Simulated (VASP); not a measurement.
Wanted: the native input for a VASP 6.6.1 run.

| Item | Value |
| --- | --- |
| Task | single point |
| Functional | r2SCAN |
| Potentials or basis | VASP PAW PBE potentials, release 64 (Be, S) |
| Cutoff | 660 eV |
| k mesh | 4 × 4 × 4 |
| Occupations | gaussian, width 0.01 eV |
| Spin | no spin polarisation |
| Dipole correction | no |
| Further INCAR settings | ALGO = Normal; EDIFF = 1e-06; NBANDS = 11 |

The system is BeS.

```xyz
2
Lattice="0.0000 2.4343 2.4343 2.4343 0.0000 2.4343 2.4343 2.4343 0.0000" Properties=species:S:1:pos:R:3 pbc="T T T"
Be    0.0000    0.0000    0.0000
S     1.2172    1.2172    1.2172
```

The input as run:

POSCAR

```
BeS
1.0
    0.0000000000      2.4343062304      2.4343062304
    2.4343062304      0.0000000000      2.4343062304
    2.4343062304      2.4343062304      0.0000000000
Be S
1 1
Direct
    0.0000000000      0.0000000000      0.0000000000
    0.2500000000      0.2500000000      0.2500000000
```

INCAR.step1

```
SYSTEM = BeS
ALGO = Normal
EDIFF = 1E-5
ENCUT = 660
GGA = PE
GGA_COMPAT = .False.
ISMEAR = 0
LASPH = .True.
LCHARG = .False.
LREAL = .False.
LWAVE = .True.
NBANDS = 11
NELM = 120
PREC = Accurate
SIGMA = 0.01
```

INCAR.step2

```
SYSTEM = BeS
ALGO = Normal
EDIFF = 1E-6
ENCUT = 660
GGA_COMPAT = .False.
ISIF = 2
ISMEAR = 0
ISTART = 1
LASPH = .True.
LCHARG = .True.
LELF = .True.
LMIXTAU = .True.
LREAL = .False.
LVHAR = .True.
LWAVE = .False.
METAGGA = R2SCAN
NBANDS = 11
NELM = 120
PREC = Accurate
SIGMA = 0.01
```

KPOINTS

```
k-points
0
Gamma
  4 4 4
  0 0 0
```

Potentials or basis: VASP PAW PBE potentials, release 64 (Be, S).

Run with:

```console
$ cat potpaw_PBE.64/Be/POTCAR potpaw_PBE.64/S/POTCAR > POTCAR
$ cp INCAR.step1 INCAR
$ mpirun -np 1 vasp_std > vasp.out
$ cp INCAR.step2 INCAR
$ mpirun -np 1 vasp_std > vasp.out
```

Results of the run:

```json
{
 "Pressure": "0.8 GPa",
 "Band gap on the k mesh": "3.59 eV, indirect (least direct gap 6.25 eV)"
}
```

Caveat: the k points lie up to 0.56 Å⁻¹ apart; the PAW data sets were made with another functional, which shifts forces and pressure a little.

Wall time 41 s on 1 thread of AMD EPYC 7R13 (shared host), peak memory 0.13 GiB.
